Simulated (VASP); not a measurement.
# Bi2Se3 (R-3m) in VASP: notebook, part 2 of 2

VASP 6.6.1. Earlier steps stand in the parts before.

**3. Single point, PBE (strain -3.0%)**

File INCAR:

```
  PREC = Accurate
  ENCUT = 520
  EDIFF = 1E-7
  ISMEAR = -1
  SIGMA = 0.02
  LREAL = False
  LASPH = True
  NELM = 60
  ALGO = Normal
  ISIF = 2
  LWAVE = False
  LCHARG = False
  GGA = PE
  NBANDS = 32
```

File KPOINTS:

```
regular mesh
0
Gamma
  8 8 8
```

File POSCAR:

```
Bi2Se3
1.0
    2.0090480620      1.1599244394      9.4616867301
   -2.0090480620      1.1599244394      9.4616867301
    0.0000000000     -2.3198488788      9.4616867301
Bi Se
2 3
Direct
    0.4011999495      0.4011999495      0.4011999495
    0.5988000505      0.5988000505      0.5988000505
    0.2093577608      0.2093577608      0.2093577608
    0.7906422392      0.7906422392      0.7906422392
    0.0000000000      0.0000000000      0.0000000000
```

Potentials or basis: VASP PAW PBE potentials, release 64 (Bi_d, Se).

The run is started by

```
$ cat potpaw_PBE.64/Bi_d/POTCAR potpaw_PBE.64/Se/POTCAR > POTCAR
$ mpirun -np 1 vasp_std > vasp.out
```

OUTCAR:

```text
PREC = Accurate
   ENCUT = 520
   EDIFF = 1E-7
   ISMEAR = -1
   LREAL = False
   LASPH = True
   NELM = 60
   ISIF = 2
   GGA = PE

 ion  position               nearest neighbor table
   1  0.401  0.401  0.401-   4 2.81   4 2.81   4 2.81   5 3.02   5 3.02   5 3.02
   2  0.599  0.599  0.599-   3 2.81   3 2.81   3 2.81   5 3.02   5 3.02   5 3.02
   3  0.209  0.209  0.209-   2 2.81   2 2.81   2 2.81
   4  0.791  0.791  0.791-   1 2.81   1 2.81   1 2.81
   5  0.000  0.000  0.000-   2 3.02   1 3.02   2 3.02   2 3.02   1 3.02   1 3.02

  LATTYP: Found a trigonal (rhomboedric) cell.
 ALAT       =     9.7419307429
 COS(alpha) =     0.9149409412

  Lattice vectors:

 A1 = (   2.0090480620,   1.1599244394,   9.4616867301)
 A2 = (  -2.0090480620,   1.1599244394,   9.4616867301)
 A3 = (   0.0000000000,  -2.3198488788,   9.4616867301)

Analysis of symmetry for initial positions (statically):
=====================================================================
 Subroutine PRICEL returns:
 Original cell was already a primitive cell.

 Routine SETGRP: Setting up the symmetry group for a
 trigonal (rhombohedral) supercell.

 Subroutine GETGRP returns: Found 12 space group operations
 (whereof 12 operations were pure point group operations)
 out of a pool of 12 trial point group operations.

The static configuration has the point symmetry D_3d.

Analysis of symmetry for dynamics (positions and initial velocities):
=====================================================================
 Subroutine PRICEL returns:
 Original cell was already a primitive cell.

 Routine SETGRP: Setting up the symmetry group for a
 trigonal (rhombohedral) supercell.

 Subroutine GETGRP returns: Found 12 space group operations
 (whereof 12 operations were pure point group operations)
[... 123 lines left out ...]
   ISMEAR =    -1;   SIGMA  =   0.02  broadening in eV -4-tet -1-fermi 0-gaus
   EFERMI_NEDOS =   21; number of points for ismear=-14 and -15
   IALGO  =     38    algorithm
   IMIX   =      4    mixing-type and parameters
     AMIX     =   0.40;   BMIX     =  1.00
     AMIX_MAG =   1.60;   BMIX_MAG =  1.00
  volume/ion in A,a.u.               =      26.46       178.55
  Fermi-wavevector in a.u.,A,eV,Ry     =   1.167639  2.206518 18.549926  1.363381
  Thomas-Fermi vector in A             =   2.304137
   LORBIT       =      0    0 simple, 1 ext, 2 COOP (PROOUT), +10 PAW based schemes
   GGA     = PE    functional components
   LHFCALC =     F    Hartree Fock is set to
   AEXX    =    0.0000 exact exchange contribution
   IVDW    =     0    specifies the selected vdW correction
   LEPSILON=     F    determine dielectric tensor
   LRPA    =     F    only Hartree local field effects (RPA)
 non-spin polarized calculation
  energy-cutoff  :      520.00
  volume of cell :      132.29
 maximum number of plane-waves:      3589
   NGX = 37   NGY = 37   NGZ = 37

 number of electron      48.0000001 magnetization

 Free energy of the ion-electron system (eV)
  ---------------------------------------------------
  ext. energy  EPLUGINS =         0.00000000
  ---------------------------------------------------
  free energy    TOTEN  =       -19.89778922 eV

  energy without entropy =      -19.89777350  energy(sigma->0) =      -19.89778136

 E-fermi :   6.1174     XC(G=0):  -9.8428

 val. band max:        6.0401908856   @ k =   0.0000   0.0000   0.0000
 cond. band min:       6.1945868627   @ k =   0.0000   0.0000   0.0000
 fundamental gap:      0.1543959771
 Fermi energy:         6.1173865622

 k-point     1 :       0.0000    0.0000    0.0000
  band No.  band energies     occupation
      1     -17.3883      2.00000
      2     -17.3883      2.00000
      3     -17.3862      2.00000
      4     -17.3862      2.00000
      5     -17.3689      2.00000
      6     -17.3655      2.00000
[... 829 lines left out ...]
     31      10.2813      0.00000
     32      12.1164      0.00000

 [... further k-points ...]

------------------------ aborting loop because EDIFF is reached ----------------------------------------

  FORCE on cell =-STRESS in cart. coord.  units (eV):
  Direction    XX          YY          ZZ          XY          YZ          ZX
  --------------------------------------------------------------------------------------
  -------------------------------------------------------------------------------------
  Total        5.9812173      5.9812173      4.8388338      0.0000000     -0.0000000      0.0000000
  in kB       72.4369778     72.4369778     58.6018663      0.0000000     -0.0000000      0.0000000
  external PRESSURE =      67.8252740 kB  Pullay stress =       0.0000000 kB

 VOLUME and BASIS-vectors are now :
 -----------------------------------------------------------------------------
  energy-cutoff  :      520.00
  volume of cell :      132.29
      direct lattice vectors                 reciprocal lattice vectors
     2.009048062  1.159924439  9.461686730     0.248874086  0.143687521  0.035229800
    -2.009048062  1.159924439  9.461686730    -0.248874086  0.143687521  0.035229800
     0.000000000 -2.319848879  9.461686730     0.000000000 -0.287375041  0.035229800

 POSITION                                       TOTAL-FORCE (eV/Angst)
 -----------------------------------------------------------------------------------
      0.00000      0.00000     11.38808         0.000000      0.000000     -0.122438
      0.00000      0.00000     16.99698         0.000000      0.000000      0.122438
      0.00000      0.00000      5.94263         0.000000      0.000000     -0.269674
      0.00000      0.00000     22.44243         0.000000      0.000000      0.269674
      0.00000      0.00000      0.00000         0.000000     -0.000000     -0.000000
 -----------------------------------------------------------------------------------
    total drift:                                0.000000      0.000000      0.000000

  FREE ENERGIE OF THE ION-ELECTRON SYSTEM (eV)
  ---------------------------------------------------
  free  energy   TOTEN  =       -19.8977892205 eV

  energy  without entropy=      -19.8977735018  energy(sigma->0) =      -19.89778136
```

OSZICAR:

```text
N       E                     dE             d eps       ncg     rms          rms(c)
DAV:   1     0.475963569081E+03    0.47596E+03   -0.23069E+04  4160   0.158E+03
DAV:   2     0.358335077165E+02   -0.44013E+03   -0.42164E+03  4200   0.423E+02
DAV:   3    -0.182340080921E+02   -0.54068E+02   -0.51252E+02  5520   0.152E+02
DAV:   4    -0.205154697145E+02   -0.22815E+01   -0.22686E+01  4656   0.320E+01
DAV:   5    -0.205979580865E+02   -0.82488E-01   -0.82477E-01  5936   0.648E+00    0.549E+00
DAV:   6    -0.198894118037E+02    0.70855E+00   -0.92226E-01  5792   0.705E+00    0.348E+00
DAV:   7    -0.198902033472E+02   -0.79154E-03   -0.35068E-01  4608   0.252E+00    0.178E+00
DAV:   8    -0.198971712156E+02   -0.69679E-02   -0.49889E-02  4904   0.116E+00    0.582E-01
DAV:   9    -0.198975597198E+02   -0.38850E-03   -0.19013E-03  5352   0.442E-01    0.129E-01
DAV:  10    -0.198977228301E+02   -0.16311E-03   -0.12458E-03  4744   0.174E-01    0.494E-02
DAV:  11    -0.198977651177E+02   -0.42288E-04   -0.13260E-04  4840   0.758E-02    0.277E-02
DAV:  12    -0.198977876268E+02   -0.22509E-04   -0.40291E-05  4776   0.306E-02    0.577E-03
DAV:  13    -0.198977891391E+02   -0.15123E-05   -0.32471E-06  5824   0.146E-02    0.333E-03
DAV:  14    -0.198977892205E+02   -0.81463E-07   -0.62854E-07  4024   0.520E-03
   1 F= -.19897789E+02 E0= -.19897781E+02  d E =-.157188E-04
```

stdout:

```text
POSCAR found type information on POSCAR BiSe
 POSCAR found :  2 types and       5 ions
 scaLAPACK will be used
 LDA part: xc-table for (Slater+PW92), standard interpolation
 POSCAR, INCAR and KPOINTS ok, starting setup
 FFT: planning ... GRIDC
 FFT: planning ... GRID_SOFT
 FFT: planning ... GRID
 WAVECAR not read
 entering main loop
```

Wall time 26 min (1 thread of Intel Xeon Platinum 8488C (Sapphire Rapids), shared host); peak memory 0.82 GiB.

Results:

```yaml
Free_energy: -19.8978 eV
Pressure: 6.8 GPa
Largest_force: 0.270 eV/Å
Band_gap_on_the_k_mesh: 0.15 eV
```

Forces in eV/Å, atoms in the order of the input:
```
Bi   0.000  0.000 -0.122
Bi   0.000  0.000  0.122
Se   0.000  0.000 -0.270
Se   0.000  0.000  0.270
Se   0.000  0.000  0.000
```

Stress tensor (GPa, compression positive):
```
7.24 0.00 0.00
0.00 7.24 0.00
0.00 0.00 5.86
```

Levels at points of the mesh, in eV from the valence-band top:
| k point | band 22 | band 23 | band 24 | band 25 | band 26 | band 27 |
| --- | --- | --- | --- | --- | --- | --- |
| (0.00, 0.00, 0.00) | -1.44 | -1.44 | 0.00 | 0.15 | 1.22 | 1.22 |
| (0.50, 0.00, 0.00) | -2.83 | -1.54 | -0.73 | 0.57 | 1.54 | 2.72 |
| (0.50, 0.50, 0.00) | -2.27 | -2.09 | -1.38 | 0.86 | 1.70 | 2.38 |
| (0.50, 0.50, 0.50) | -1.70 | -1.65 | -0.71 | 0.70 | 1.60 | 1.60 |

Caveat: the cell differs from its parent crystal (strain -3.0%); the cell stands under pressure; spin-orbit coupling is left out, which moves the levels of the heavy elements. A k mesh can miss the band edges.

**4. Single point, PBE (strain -2.0%)**

File INCAR:

```
SYSTEM = Bi2Se3
ALGO = Normal
EDIFF = 1E-6
ENCUT = 520
GGA = PE
ISIF = 2
ISMEAR = -1
LASPH = .True.
LCHARG = .True.
LELF = .True.
LREAL = .False.
LVHAR = .True.
LWAVE = .False.
NBANDS = 32
NELM = 80
PREC = Accurate
SIGMA = 0.02
```

File KPOINTS:

```
k-points
0
Gamma
  8 8 8
  0 0 0
```

File POSCAR:

```
Bi2Se3
1.0
    2.0297598977      1.1718824233      9.5592298923
   -2.0297598977      1.1718824233      9.5592298923
    0.0000000000     -2.3437648466      9.5592298923
Bi Se
2 3
Direct
    0.4006717471      0.4006717471      0.4006717471
    0.5993282529      0.5993282529      0.5993282529
    0.2108155980      0.2108155980      0.2108155980
    0.7891844020      0.7891844020      0.7891844020
    0.0000000000      0.0000000000      0.0000000000
```

The run is started by

```
$ cat potpaw_PBE.64/Bi_d/POTCAR potpaw_PBE.64/Se/POTCAR > POTCAR
$ mpirun -np 1 vasp_std > vasp.out
```

Run time: 33 min. Hardware: 1 thread of Intel Xeon Platinum 8488C (Sapphire Rapids), shared host; peak memory 1 GiB.

Results (log left out):

| Item | Value |
| --- | --- |
| Free energy | -20.0319 eV |
| Pressure | 5.0 GPa |
| Largest force | 0.238 eV/Å |
| Band gap on the k mesh | 0.22 eV |

Forces in eV/Å, atoms in the order of the input:
```
Bi   0.000  0.000 -0.114
Bi   0.000  0.000  0.114
Se   0.000  0.000 -0.238
Se   0.000  0.000  0.238
Se   0.000  0.000  0.000
```

Stress tensor (GPa, compression positive):
```
5.30 0.00 0.00
0.00 5.30 0.00
0.00 0.00 4.25
```

Levels at points of the mesh, in eV from the valence-band top:
```csv
k point,band 21,band 22,band 23,band 24,band 25,band 26,band 27,band 28
"(0.00, 0.00, 0.00)",-1.98,-1.33,-1.33,0.00,0.22,1.34,1.34,2.13
"(0.50, 0.00, 0.00)",-3.21,-2.52,-1.42,-0.68,0.71,1.74,2.85,2.94
"(0.50, 0.50, 0.00)",-2.12,-2.12,-1.87,-1.26,1.08,1.79,2.46,2.92
"(0.50, 0.50, 0.50)",-1.57,-1.53,-1.53,-0.60,0.69,1.66,1.66,2.09
```

Caveat: the cell differs from its parent crystal (strain -2.0%); the cell stands under pressure; spin-orbit coupling is left out, which moves the levels of the heavy elements.

**5. Single point, r2SCAN (strain -2.0%)**

POSCAR is that of step 4.

File INCAR.step1:

```
SYSTEM = Bi2Se3
PREC     = Accurate       ! precision mode
ENCUT    = 550            ! plane-wave cutoff, eV
ISMEAR   = 0              ! smearing method
SIGMA    = 0.01           ! smearing width, eV
LREAL    = .FALSE.        ! projectors in reciprocal space
LASPH    = .TRUE.         ! aspherical terms in the spheres
NELM     = 120            ! most SCF steps
NBANDS   = 32             ! bands
GGA      = PE             ! functional
ALGO     = Normal         ! electronic algorithm
EDIFF    = 1E-5           ! SCF threshold, eV
LWAVE    = .TRUE.         ! write WAVECAR
LCHARG   = .FALSE.        ! write CHGCAR
GGA_COMPAT= .FALSE.      
KPAR     = 8
```

File INCAR.step2:

```
SYSTEM = Bi2Se3
PREC     = Accurate       ! precision mode
ENCUT    = 550            ! plane-wave cutoff, eV
EDIFF    = 1E-6           ! SCF threshold, eV
ISMEAR   = 0              ! smearing method
SIGMA    = 0.01           ! smearing width, eV
LREAL    = .FALSE.        ! projectors in reciprocal space
LASPH    = .TRUE.         ! aspherical terms in the spheres
NELM     = 120            ! most SCF steps
ALGO     = Normal         ! electronic algorithm
ISIF     = 2              ! what is computed and relaxed
LWAVE    = .FALSE.        ! write WAVECAR
LCHARG   = .FALSE.        ! write CHGCAR
METAGGA  = R2SCAN         ! meta-GGA
LMIXTAU  = .TRUE.       
NBANDS   = 32             ! bands
ISTART   = 1            
GGA_COMPAT= .FALSE.      
KPAR     = 8
```

File KPOINTS:

```
Automatic mesh
0
G
  8 8 8
  0 0 0
```

The run is started by

```
$ cat potpaw_PBE.64/Bi_d/POTCAR potpaw_PBE.64/Se/POTCAR > POTCAR
$ cp INCAR.step1 INCAR
$ mpirun -np 8 vasp_std > vasp.out
$ cp INCAR.step2 INCAR
$ mpirun -np 8 vasp_std > vasp.out
```

Run time: 30 min. Hardware: 8 MPI ranks of Intel Xeon Platinum 8375C at 2.90GHz (Ice Lake), shared host; peak memory 1.3 GiB.

It converged, with:

- Free energy: -161.9254 eV
- Pressure: 3.9 GPa
- Largest force: 0.023 eV/Å
- Band gap on the k mesh: 0.50 eV

Forces in eV/Å, atoms in the order of the input:
```
Bi   0.000  0.000  0.023
Bi   0.000  0.000 -0.023
Se   0.000  0.000  0.022
Se   0.000  0.000 -0.022
Se   0.000  0.000  0.000
```

Stress tensor (GPa, compression positive):
```
4.20 0.00 0.00
0.00 4.20 0.00
0.00 0.00 3.18
```

Levels at points of the mesh, in eV from the valence-band top:
```csv
k point,band 22,band 23,band 24,band 25,band 26,band 27
"(0.00, 0.00, 0.00)",-1.48,-1.48,0.00,0.50,1.46,1.46
"(0.50, 0.00, 0.00)",-2.64,-1.57,-0.72,0.95,1.89,3.10
"(0.50, 0.50, 0.00)",-2.18,-2.02,-1.32,1.29,1.99,2.61
"(0.50, 0.50, 0.50)",-1.68,-1.53,-0.56,0.89,1.78,1.78
```

Caveat: the cell differs from its parent crystal (strain -2.0%); the cell stands under pressure; the PAW data sets were made with another functional, which shifts forces and pressure a little; spin-orbit coupling is left out, which moves the levels of the heavy elements. A k mesh can miss the band edges.

**6. Overview**

| level | cell | cutoff (eV) | smearing | second try | gap on the mesh (eV) | pressure (GPa) | largest force (eV/Å) |
| --- | --- | --- | --- | --- | --- | --- | --- |
| PBE | a = 9.641 Å, angles 23.8°, 5 atoms, strain -4.0% | 520 | fermi-dirac 0.02 eV | - | 0.09 | 8.9 | 0.30 |
| PBE | a = 9.742 Å, angles 23.8°, 5 atoms, strain -3.0% | 520 | fermi-dirac 0.02 eV | - | 0.15 | 6.8 | 0.27 |
| PBE | a = 9.842 Å, angles 23.8°, 5 atoms, strain -2.0% | 520 | fermi-dirac 0.02 eV | - | 0.22 | 5.0 | 0.24 |
| r2SCAN | a = 9.842 Å, angles 23.8°, 5 atoms, strain -2.0% | 550 | gaussian 0.01 eV | timeout | 0.50 | 3.9 | 0.02 |

Alike in all rows: task single point; potentials or basis VASP PAW PBE potentials, release 64 (Bi_d, Se); no spin polarisation; k mesh 8 × 8 × 8.

Caveats: the cell stands under pressure; spin-orbit coupling is left out, which moves the levels of the heavy elements; the PAW data sets were made with another functional, which shifts forces and pressure a little (at least some runs).

Absolute energies hang on the potentials; compare differences alone.
